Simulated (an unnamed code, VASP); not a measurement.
Two plane-wave programs on BAs

```
CELL_PARAMETERS angstrom
4.15333 0.00000 0.00000
-2.07667 3.59689 0.00000
0.00000 0.00000 4.49852
ATOMIC_POSITIONS crystal
B 0.33333 0.66667 0.77780
B 0.66667 0.33333 0.77780
As 0.33333 0.66667 0.27780
As 0.66667 0.33333 0.27780
```

Alike in both runs: functional PBE; k mesh 6 × 6 × 4; occupations gaussian, width 0.1 eV; no spin polarisation.

The unnamed code relaxed the structure, and its values are those at the end. VASP's run is a single point on that final structure, the one shown.

```csv
,VASP,unnamed code
version,VASP 6.6.1,unnamed code
potentials or method,"VASP PAW PBE potentials, release 64 (B, As)","scalar-relativistic, plane waves, PAW"
plane-wave cutoff (eV),520,420
valence electrons in the cell,16,36
```

|  | VASP | unnamed code | unnamed code less VASP |
| --- | --- | --- | --- |
| gap on the k mesh at the Fermi level (eV) | none | none | - |
| pressure (GPa) | 0.3 | -0.1 | -0.38 |

A gap of «none» marks a metal or a gap that the smearing closes. VASP's potentials hold 16 valence electrons a cell and the unnamed code's 36, so a difference there can come from the potentials and not from the codes.

How long it took:

- unnamed code: 117 s of wall time on 1 thread of an Intel Xeon at 2.5 GHz (Skylake/Cascade Lake), started by `dft run input.yaml --threads 1 --pin off --max-ram 2560MiB --backend cpu --events-out ev --progress --plain --runs-dir out`.

Each time is that of a single run on a shared host, so it is rough. The unnamed code's time covers its whole relaxation, of 9 steps. The unnamed code was a development build. These times show the scale of the cost.
